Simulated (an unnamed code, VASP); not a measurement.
## C in VASP and in the unnamed code

Contents of INCAR:

```
SYSTEM = C
PREC = Accurate
ENCUT = 520
EDIFF = 1E-6
ISMEAR = 0
SIGMA = 0.03
LREAL = .FALSE.
LASPH = .TRUE.
NELM = 60
ALGO = Normal
ISIF = 2
LWAVE = .FALSE.
LCHARG = .TRUE.
GGA = PE
IVDW = 12
LELF = .TRUE.
LVHAR = .TRUE.
NBANDS = 11
```

KPOINTS

```
Automatic mesh
0
G
  18 18 18
  0 0 0
```

File POSCAR:

```
C
1.0
    0.0000000000      2.2398652006      3.1113918236
    1.1288404459      0.0000000000      3.1113918236
    1.1288404459      2.2398652006      0.0000000000
C
2
Direct
    0.1666966007      0.8333033993      0.1666966007
    0.8333033993      0.1666966007      0.8333033993
```

Input for the unnamed code:

```yaml
crystal:
  lattice:
    - [0.0, 2.2398652006, 3.1113918236]
    - [1.1288404459, 0.0, 3.1113918236]
    - [1.1288404459, 2.2398652006, 0.0]
  atoms:
    - { symbol: C, position: [0.1666966007, 0.8333033993, 0.1666966007] }
    - { symbol: C, position: [0.8333033993, 0.1666966007, 0.8333033993] }
basis:
  ecutwfc: 520.0
kpoints:
  mp_grid: { grid: [18, 18, 18] }
hamiltonian:
  xc: pbe
  pseudopotentials: { kind: paw, paw: { folder: soft_1 } }
  dispersion: d3bj
scf:
  occupations: { method: gaussian, width: 0.03 }
output:
  forces: true
  stress: true
  eigenvalues: true
```

Change from the starting cell: volume 7.867 Å^3 an atom, stretch along b over the lengths across it, relative to the relaxed cell 1.1462.

Alike in both runs: task single point; functional PBE; dispersion D3(BJ); k mesh 18 × 18 × 18; occupations gaussian, width 0.03 eV; no spin polarisation.

|  | VASP | unnamed code |
| --- | --- | --- |
| version | VASP 6.6.1 | unnamed code |
| potentials or method | VASP PAW PBE potentials, release 64 (C) | scalar-relativistic, plane waves, PAW |
| plane-wave cutoff (eV) | 520 | 520 |
| valence electrons in the cell | 8 | 8 |

```csv
,VASP,unnamed code,unnamed code less VASP
gap on the k mesh at the Fermi level (eV),0.18,0.19,+0.005
least direct gap on the mesh (eV),0.50,0.49,-0.003
rms of the force components (eV/Å),0.955,0.940,-0.0154
```

Atom by atom the forces differ by 0.015 eV/Å (rms over components).

How long it took:

- unnamed code: 3.8 s of wall time on 1 thread of an AMD EPYC 9R45 (Zen 5), started by `dft run input.yaml --threads 1 --pin off --max-ram 2048MiB --backend cpu --events-out ev --progress --plain --runs-dir out`.

Each time is that of a single run on a host shared with other jobs, which can slow it. A run may also have computed things that aren't shown. The unnamed code was a development build.
